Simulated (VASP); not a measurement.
Set up this calculation in VASP 6.6.1, as the native input.

```
Task                   : single point
Functional             : PBE
Potentials or basis    : VASP PAW PBE potentials, release 64 (K_sv, V_sv)
Cutoff                 : 500 eV
k mesh                 : 4 × 4 × 4
Occupations            : gaussian, width 0.1 eV
Spin                   : collinear spin, ferromagnetic start
Starting moments       : [0.0, 0.0, 2.0, 2.0] μB
Dipole correction      : no
Further INCAR settings : ALGO = Normal; EDIFF = 1e-06; NBANDS = 34
```

The structure of KV lies in POSCAR:

```
KV
1.0
    0.0000000000      3.7623649887      3.7623649887
    3.7623649887      0.0000000000      3.7623649887
    3.7623649887      3.7623649887      0.0000000000
K V
2 2
Direct
    0.5000000000      0.5000000000      0.5000000000
    0.7500000000      0.7500000000      0.7500000000
    0.0000000000      0.0000000000      0.0000000000
    0.2500000000      0.2500000000      0.2500000000
```

These files were run (other wordings do the same):

INCAR

```
ALGO = Normal
EDIFF = 1E-6
ENCUT = 500
GGA = PE
GGA_COMPAT = False
ISIF = 2
ISMEAR = 0
ISPIN = 2
LASPH = True
LCHARG = True
LELF = True
LMAXMIX = 4
LORBIT = 11
LREAL = False
LVHAR = True
LWAVE = False
MAGMOM = 0 0 2 2
NBANDS = 34
NELM = 200
PREC = Accurate
SIGMA = 0.1
```

KPOINTS

```
k-points
0
Gamma
  4 4 4
```

Potentials or basis: VASP PAW PBE potentials, release 64 (K_sv, V_sv).

Command:

```bash
$ cat potpaw_PBE.64/K_sv/POTCAR potpaw_PBE.64/V_sv/POTCAR > POTCAR
$ mpirun -np 1 vasp_std > vasp.out
```

It gave:

```yaml
Pressure: 4.8 GPa
Net_moment: 8.45 μB per cell
Site_moments: K +0.07; V +3.02 μB
Valence_electrons_inside_the_program's_atomic_spheres: K 7.63; V 11.34
```

Caveat: the k points lie up to 0.36 Å⁻¹ apart.

Run time: 2.1 min on 1 thread of Intel(R) Xeon(R) Processor (Emerald Rapids) (shared host), peak memory 0.29 GiB.
